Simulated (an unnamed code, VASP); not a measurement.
Two plane-wave programs on Ir

```
Ir
1.0
     0.00000    1.91500    1.91500
     1.91500    0.00000    1.91500
     1.91500    1.91500    0.00000
Ir
1
Direct
  0.00000 0.00000 0.00000
```

Alike in both runs: task single point; functional PBEsol; k mesh 8 × 8 × 8; occupations gaussian, width 0.1 eV; no spin polarisation.

```csv
,VASP,unnamed code
version,VASP 6.6.1,unnamed code
potentials or method,"VASP PAW PBE potentials, release 64 (Ir_sv_GW)","scalar-relativistic, plane waves, PAW"
plane-wave cutoff (eV),560,420
valence electrons in the cell,17,17
```

|  | VASP | unnamed code | unnamed code less VASP |
| --- | --- | --- | --- |
| gap on the k mesh at the Fermi level (eV) | none | none | - |
| pressure (GPa) | -0.3 | 1.5 | +1.79 |

VASP's potentials were made for PBE, not for PBEsol, and the unnamed code warns of the same on its side. A gap of «none» marks a metal or a gap that the smearing closes.

Spin-orbit coupling is off throughout.

Run times:

- unnamed code: 0.35 s of wall time on 2 threads of an AMD EPYC 7R13 (Zen 3), started by `dft run input.yaml --threads 2 --pin off --max-ram 22528MiB --backend cpu --events-out ev --progress --plain --runs-dir out`.

Each run was timed once on a host shared with other jobs, which can slow it. A run may also have computed things that aren't shown. The unnamed code was a development build.
